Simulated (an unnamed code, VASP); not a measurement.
# One calculation of TaRh3N4, two programs

```xyz
8
Lattice="4.3561 0.0000 0.0000 0.0000 4.3561 0.0000 0.0000 0.0000 4.3561" Properties=species:S:1:pos:R:3 pbc="T T T"
Ta    0.0000    0.0000    0.0000
Rh    2.1780    0.0000    2.1780
Rh    2.1780    2.1780    0.0000
Rh    0.0000    2.1780    2.1780
N     2.1780    0.0000    0.0000
N     2.1780    2.1780    2.1780
N     0.0000    2.1780    0.0000
N     0.0000    0.0000    2.1780
```

Alike in both runs: functional PBE; k mesh 3 × 3 × 3; occupations gaussian, width 0.15 eV; collinear spin.

The unnamed code relaxed the structure, and its values are those at the end. VASP's run is a single point on that final structure, the one shown.

```csv
,VASP,unnamed code
version,VASP 6.6.1,unnamed code
potentials or method,"VASP PAW PBE potentials, release 64 (Ta_pv, Rh_pv, N)","scalar-relativistic, plane waves, PAW"
plane-wave cutoff (eV),520,420
valence electrons in the cell,76,84
```

|  | VASP | unnamed code | unnamed code less VASP |
| --- | --- | --- | --- |
| gap on the k mesh at the Fermi level (eV) | none | none | - |
| pressure (GPa) | -0.1 | -0.3 | -0.17 |
| net moment per atom (μB) | 0.00 | 0.00 | 0.000 |

A gap of «none» marks a metal or a gap that the smearing closes. VASP's potentials hold 76 valence electrons a cell and the unnamed code's 84, so a difference there can come from the potentials and not from the codes. The unnamed code's warnings: seeded moment not kept.

The k mesh is coarse, so the values compare programs but aren't converged. Spin-orbit coupling is off throughout.

How long it took:

|  | unnamed code | VASP |
| --- | --- | --- |
| wall time | 8.4 s | not given |
| run on | 1 thread | 1 core |
| processor | AMD EPYC 9R45 (Zen 5) | Intel Xeon 8259CL |
| launch command | `dft run input.yaml --threads 1 --pin off --max-ram 2560MiB --backend cpu --events-out ev --progress --plain --runs-dir out` | `mpirun -np 1 vasp_std > vasp.out` |

Each time is that of a single run on a host shared with other jobs, which can slow it. The unnamed code's time covers its whole relaxation, of 5 steps. The unnamed code was a development build. These times show the scale of the cost.
